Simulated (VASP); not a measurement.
Write the native input for VASP 6.6.1 that does the following.

| Item | Value |
| --- | --- |
| Task | relaxation of cell and atoms |
| Functional | PBE |
| Potentials or basis | VASP PAW PBE potentials, release 64 (Al) |
| Cutoff | 500 eV |
| k mesh | 6 × 6 × 6 |
| Occupations | methfessel-paxton, width 0.27 eV |
| Spin | no spin polarisation |
| Dipole correction | no |
| Further INCAR settings | ALGO = Normal; EDIFF = 1e-07; IBRION = 2; EDIFFG = -0.01; NSW = 40; ISIF = 3 |

The structure of Al lies in POSCAR:

```
Al
1.0
    4.1715000000      0.0000000000      0.0000000000
    0.0000000000      4.1715000000      0.0000000000
    0.0000000000      0.0000000000      4.1715000000
Al
4
Direct
    0.0000000000      0.0000000000      0.0000000000
    0.0000000000      0.5000000000      0.5000000000
    0.5000000000      0.0000000000      0.5000000000
    0.5000000000      0.5000000000      0.0000000000
```

These files were run (other wordings do the same):

INCAR

```
SYSTEM = Al
ALGO     = Normal         ! electronic algorithm
EDIFF    = 1E-7           ! SCF threshold, eV
EDIFFG   = -0.01          ! ionic threshold
ENCUT    = 500            ! plane-wave cutoff, eV
GGA      = PE             ! functional
GGA_COMPAT= .FALSE.      
IBRION   = 2              ! ionic algorithm
ISIF     = 3              ! what is computed and relaxed
ISMEAR   = 1              ! smearing method
LASPH    = .TRUE.         ! aspherical terms in the spheres
LCHARG   = .FALSE.        ! write CHGCAR
LREAL    = .FALSE.        ! projectors in reciprocal space
LWAVE    = .FALSE.        ! write WAVECAR
NELM     = 120            ! most SCF steps
NELMIN   = 4            
NSW      = 40             ! ionic steps
PREC     = Accurate       ! precision mode
SIGMA    = 0.27           ! smearing width, eV
```

KPOINTS

```
k-points
0
G
  6 6 6
  0 0 0
```

Potentials or basis: VASP PAW PBE potentials, release 64 (Al).

Run with:

```console
$ cat potpaw_PBE.64/Al/POTCAR > POTCAR
$ mpirun -np 1 vasp_std > vasp.out
```

It gave:

```json
{"Relaxed volume": "16.56 Å³/atom", "Relaxed cell": "a = 4.046 Å, b = 4.046 Å, c = 4.046 Å, α = 90.00°, β = 90.00°, γ = 90.00°", "Space group after relaxing (to 0.1 Å)": "Fm-3m (No. 225)", "Energy gained by relaxing": "31.7 meV/atom", "Ionic steps": "3", "Pressure after relaxing": "0.0 GPa", "Band gap on the k mesh": "zero (bands 6 and 7 overlap by 5.61 eV)"}
```

Run time: 18 s on 1 thread of Intel Xeon 8481C, with other jobs on the host, peak memory 0.16 GiB.
